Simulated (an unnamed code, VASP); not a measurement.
Two plane-wave programs on MoS2

File INCAR:

```
SYSTEM = MoS2
ALGO = Normal
EDIFF = 1E-6
ENCUT = 520
GGA = PS
ISIF = 2
ISMEAR = 0
LASPH = .TRUE.
LCHARG = .FALSE.
LREAL = .FALSE.
LWAVE = .FALSE.
NBANDS = 20
NELM = 100
PREC = Accurate
SIGMA = 0.15
```

The input KPOINTS:

```
k-points
0
G
  18 18 8
  0 0 0
```

POSCAR

```
MoS2
1.0
    3.1411847469      0.0000000000      0.0000000000
   -1.5705923735      2.7203457888      0.0000000000
    0.0000000000      0.0000000000      6.1247114470
Mo S
1 2
Direct
    0.0000000000      0.0000000000      0.5000000000
    0.3333333333      0.6666666667      0.2410625189
    0.6666666667      0.3333333333      0.7589374811
```

Input for the unnamed code:

```yaml
crystal:
  lattice:
    - [3.1411847469, 0.0, 0.0]
    - [-1.5705923735, 2.7203457888, 0.0]
    - [0.0, 0.0, 6.124711447]
  atoms:
    - { symbol: Mo, position: [0.0, 0.0, 0.5] }
    - { symbol: S, position: [0.3333333333, 0.6666666667, 0.2410625189] }
    - { symbol: S, position: [0.6666666667, 0.3333333333, 0.7589374811] }
basis:
  ecutwfc: 420
kpoints:
  mp_grid: { grid: [18, 18, 8] }
hamiltonian:
  xc: pbesol
scf:
  occupations: { method: gaussian, width: 0.15 }
output:
  forces: true
  stress: true
  eigenvalues: true
```

Alike in both runs: task single point; functional PBEsol; k mesh 18 × 18 × 8; occupations gaussian, width 0.15 eV; no spin polarisation.

|  | VASP | unnamed code |
| --- | --- | --- |
| version | VASP 6.6.1 | unnamed code |
| potentials or method | VASP PAW PBE potentials, release 64 (Mo_sv, S) | scalar-relativistic, plane waves, PAW |
| plane-wave cutoff (eV) | 520 | 420 |
| valence electrons in the cell | 26 | 26 |

The unnamed code gave:

* gap on the k mesh at the Fermi level (eV): none
* pressure (GPa): 0.0

**Question.** Estimate VASP's values.

**Answer.** gap on the k mesh at the Fermi level (eV): none; pressure (GPa): 0.1.

VASP's potentials were made for PBE, not for PBEsol. A gap of «none» marks a metal or a gap that the smearing closes.

How long it took:

- unnamed code: 12 s of wall time on 1 thread of an Arm Neoverse V1, started by `dft run input.yaml --threads 1 --pin off --max-ram 2560MiB --backend cpu --events-out ev --progress --plain --runs-dir out`.

Each run was timed once on a host shared with other jobs, which can slow it. A time includes anything else that the run computed. The unnamed code was a development build.
